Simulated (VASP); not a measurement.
# Ge (Pm-3m) in VASP: a series of runs, part 2 of 2

VASP 6.6.1. The steps go on from the part before.

## (3) Electric field gradients, PBE (20.75 Å³/atom)

Input file INCAR:

```
PREC     = Accurate       # precision mode
ENCUT    = 410            # plane-wave cutoff, eV
EDIFF    = 1E-8           # SCF threshold, eV
ISMEAR   = -1             # smearing method
SIGMA    = 0.05           # smearing width, eV
LREAL    = False          # projectors in reciprocal space
LASPH    = True           # aspherical terms in the spheres
NELM     = 120            # most SCF steps
ALGO     = Normal         # electronic algorithm
ISIF     = 2              # what is computed and relaxed
LWAVE    = False          # write WAVECAR
LCHARG   = False          # write CHGCAR
GGA      = PE             # functional
LEFG     = True         
NBANDS   = 13             # bands
GGA_COMPAT= False
```

Input file KPOINTS:

```
Automatic mesh
0
Gamma
  13 13 13
```

Input file POSCAR:

```
Ge
1.0
    2.7477632042      0.0000000000      0.0000000000
    0.0000000000      2.7477632042      0.0000000000
    0.0000000000      0.0000000000      2.7477632042
Ge
1
Direct
    0.0000000000      0.0000000000      0.0000000000
```

Potentials or basis: VASP PAW PBE potentials, release 64 (Ge_d).

Run with:

```console
$ cat potpaw_PBE.64/Ge_d/POTCAR > POTCAR
$ mpirun -np 1 vasp_std > vasp.out
```

OUTCAR:

```text
PREC = Accurate
   ENCUT = 410
   EDIFF = 1E-8
   ISMEAR = -1
   LREAL = False
   LASPH = True
   NELM = 120
   ISIF = 2
   GGA = PE

 ion  position               nearest neighbor table
   1  0.000  0.000  0.000-

  LATTYP: Found a simple cubic cell.
 ALAT       =     2.7477632042

  Lattice vectors:

 A1 = (   2.7477632042,   0.0000000000,   0.0000000000)
 A2 = (   0.0000000000,   2.7477632042,   0.0000000000)
 A3 = (   0.0000000000,   0.0000000000,   2.7477632042)

Analysis of symmetry for initial positions (statically):
=====================================================================
 Subroutine PRICEL returns:
 Original cell was already a primitive cell.

 Routine SETGRP: Setting up the symmetry group for a
 simple cubic supercell.

 Subroutine GETGRP returns: Found 48 space group operations
 (whereof 48 operations were pure point group operations)
 out of a pool of 48 trial point group operations.

The static configuration has the point symmetry O_h .

Analysis of symmetry for dynamics (positions and initial velocities):
=====================================================================
 Subroutine PRICEL returns:
 Original cell was already a primitive cell.

 Routine SETGRP: Setting up the symmetry group for a
 simple cubic supercell.

 Subroutine GETGRP returns: Found 48 space group operations
 (whereof 48 operations were pure point group operations)
 out of a pool of 48 trial point group operations.

The dynamic configuration has the point symmetry O_h .

 Subroutine INISYM returns: Found 48 space group operations
 (whereof 48 operations are pure point group operations),
 and found     1 'primitive' translations

----------------------------------------------------------------------------------------

                                     Primitive cell

  volume of cell :      20.7462

  direct lattice vectors                    reciprocal lattice vectors
     2.747763204  0.000000000  0.000000000     0.363932379  0.000000000  0.000000000
     0.000000000  2.747763204  0.000000000     0.000000000  0.363932379  0.000000000
     0.000000000  0.000000000  2.747763204     0.000000000  0.000000000  0.363932379

  length of vectors
     2.747763204  2.747763204  2.747763204     0.363932379  0.363932379  0.363932379

  position of ions in fractional coordinates (direct lattice)
     0.000000000  0.000000000  0.000000000

  ion indices of the primitive-cell ions
   primitive index   ion index
                 1           1

----------------------------------------------------------------------------------------

 KPOINTS: Automatic mesh

Automatic generation of k-mesh.
 Grid dimensions read from file:
 generate k-points for:   13   13   13

 Generating k-lattice:

[... 69 lines left out ...]
   POTIM  = 0.5000    time-step for ionic-motion
   TEBEG  =    0.0;   TEEND  =   0.0 temperature during run
   PSTRESS=    0.0 pullay stress
   NELECT =      14.0000    total number of electrons
   NUPDOWN=      -1.0000    fix difference up-down
   EMIN   =  10.00;   EMAX   =-10.00  energy-range for DOS
   EFERMI =   0.00;   METHOD = LEGACY
   ISMEAR =    -1;   SIGMA  =   0.05  broadening in eV -4-tet -1-fermi 0-gaus
   EFERMI_NEDOS =   21; number of points for ismear=-14 and -15
   IALGO  =     38    algorithm
   IMIX   =      4    mixing-type and parameters
     AMIX     =   0.40;   BMIX     =  1.00
     AMIX_MAG =   1.60;   BMIX_MAG =  1.00
  volume/ion in A,a.u.               =      20.75       140.00
  Fermi-wavevector in a.u.,A,eV,Ry     =   1.435946  2.713545 28.054422  2.061942
  Thomas-Fermi vector in A             =   2.555189
   LORBIT       =      0    0 simple, 1 ext, 2 COOP (PROOUT), +10 PAW based schemes
   GGA     = PE    functional components
   LHFCALC =     F    Hartree Fock is set to
   AEXX    =    0.0000 exact exchange contribution
   IVDW    =     0    specifies the selected vdW correction
   LEPSILON=     F    determine dielectric tensor
   LRPA    =     F    only Hartree local field effects (RPA)
 non-spin polarized calculation
  energy-cutoff  :      410.00
  volume of cell :       20.75
 maximum number of plane-waves:       405
 NGX is ok and might be reduce to    18
   NGX =  9   NGY =  9   NGZ =  9

 number of electron      14.0000007 magnetization

 Free energy of the ion-electron system (eV)
  ---------------------------------------------------
  ext. energy  EPLUGINS =         0.00000000
  ---------------------------------------------------
  free energy    TOTEN  =        -4.27377460 eV

  energy without entropy =       -4.26946843  energy(sigma->0) =       -4.27162152

 E-fermi :   5.5608     XC(G=0): -10.7070

 val. band max:        5.5368509956   @ k =   0.4615   0.4615   0.3846
 cond. band min:       5.5846012245   @ k =   0.2308   0.0000   0.0000
 fundamental gap:      0.0477502289
 Fermi energy:         5.5607666259

 k-point     1 :       0.0000    0.0000    0.0000
  band No.  band energies     occupation
      1     -19.1274      2.00000
      2     -19.1274      2.00000
      3     -18.9114      2.00000
      4     -18.9114      2.00000
      5     -18.9114      2.00000
      6      -6.9083      2.00000
      7      11.8710      0.00000
      8      11.8710      0.00000
      9      11.8710      0.00000
     10      15.3751      0.00000
     11      15.3751      0.00000
     12      17.5171      0.00000
     13      33.5050      0.00000
[... 354 lines left out ...]
  band No.  band energies     occupation
      1     -19.0548      2.00000
      2     -19.0128      2.00000
      3     -18.9561      2.00000
      4     -18.9443      2.00000
      5     -18.9104      2.00000
      6      -2.5554      2.00000
      7       3.2165      2.00000
      8       5.9067      0.00197
      9      12.6662      0.00000
     10      15.5622      0.00000
     11      20.5006      0.00000
     12      24.0810      0.00000
     13      24.6378      0.00000

 [... further k-points ...]

------------------------ aborting loop because EDIFF is reached ----------------------------------------

  FORCE on cell =-STRESS in cart. coord.  units (eV):
  Direction    XX          YY          ZZ          XY          YZ          ZX
  --------------------------------------------------------------------------------------
  -------------------------------------------------------------------------------------
  Total       -0.3619601     -0.3619601     -0.3619601     -0.0000000     -0.0000000     -0.0000000
  in kB      -27.9533188    -27.9533188    -27.9533188     -0.0000000     -0.0000000     -0.0000000
  external PRESSURE =     -27.9533188 kB  Pullay stress =       0.0000000 kB

 VOLUME and BASIS-vectors are now :
 -----------------------------------------------------------------------------
  energy-cutoff  :      410.00
  volume of cell :       20.75
      direct lattice vectors                 reciprocal lattice vectors
     2.747763204  0.000000000  0.000000000     0.363932379  0.000000000  0.000000000
     0.000000000  2.747763204  0.000000000     0.000000000  0.363932379  0.000000000
     0.000000000  0.000000000  2.747763204     0.000000000  0.000000000  0.363932379

 POSITION                                       TOTAL-FORCE (eV/Angst)
 -----------------------------------------------------------------------------------
      0.00000      0.00000      0.00000         0.000000      0.000000      0.000000
 -----------------------------------------------------------------------------------
    total drift:                                0.000000      0.000000      0.000000

  FREE ENERGIE OF THE ION-ELECTRON SYSTEM (eV)
  ---------------------------------------------------
  free  energy   TOTEN  =        -4.2737746001 eV

  energy  without entropy=       -4.2694684346  energy(sigma->0) =       -4.27162152

 Electric field gradients (V/A^2)
---------------------------------------------------------------------
 ion       V_xx      V_yy      V_zz      V_xy      V_xz      V_yz
---------------------------------------------------------------------
   1      -0.000     0.000     0.000    -0.000    -0.000    -0.000
---------------------------------------------------------------------

 Electric field gradients after diagonalization (V/A^2)
 (convention: |V_zz| > |V_xx| > |V_yy|)
----------------------------------------------------------------------
 ion       V_xx      V_yy      V_zz     asymmetry (V_yy - V_xx)/ V_zz
----------------------------------------------------------------------
   1      -0.000     0.000     0.000       0.988
----------------------------------------------------------------------

           NMR quadrupolar parameters

 Cq : quadrupolar parameter    Cq=e*Q*V_zz/h
 eta: asymmetry parameters     (V_yy - V_xx)/ V_zz
 Q  : nuclear electric quadrupole moment in mb (millibarn)
----------------------------------------------------------------------
 ion       Cq(MHz)       eta       Q (mb)
----------------------------------------------------------------------
   1       0.000       0.988       1.000
----------------------------------------------------------------------
```

It took 10 s on 1 thread of Intel Xeon 8481C, shared host; peak memory 0.13 GiB.

Results:

| Item | Value |
| --- | --- |
| Free energy | -4.2738 eV |
| Pressure | -2.8 GPa |
| Band gap on the k mesh | zero (bands 7 and 8 overlap by 8.53 eV) |
| Largest electric field gradient by atom | under 0.05 V/Å² on every atom |

Levels at points of the mesh, in eV from the Fermi level:
```csv
k point,band 4,band 5,band 6,band 7,band 8,band 9,band 10,band 11
"(0.00, 0.00, 0.00)",-24.47,-24.47,-12.47,6.31,6.31,6.31,9.81,9.81
```

The gap in the log of VASP goes by the Fermi energy; the results here count the filled bands.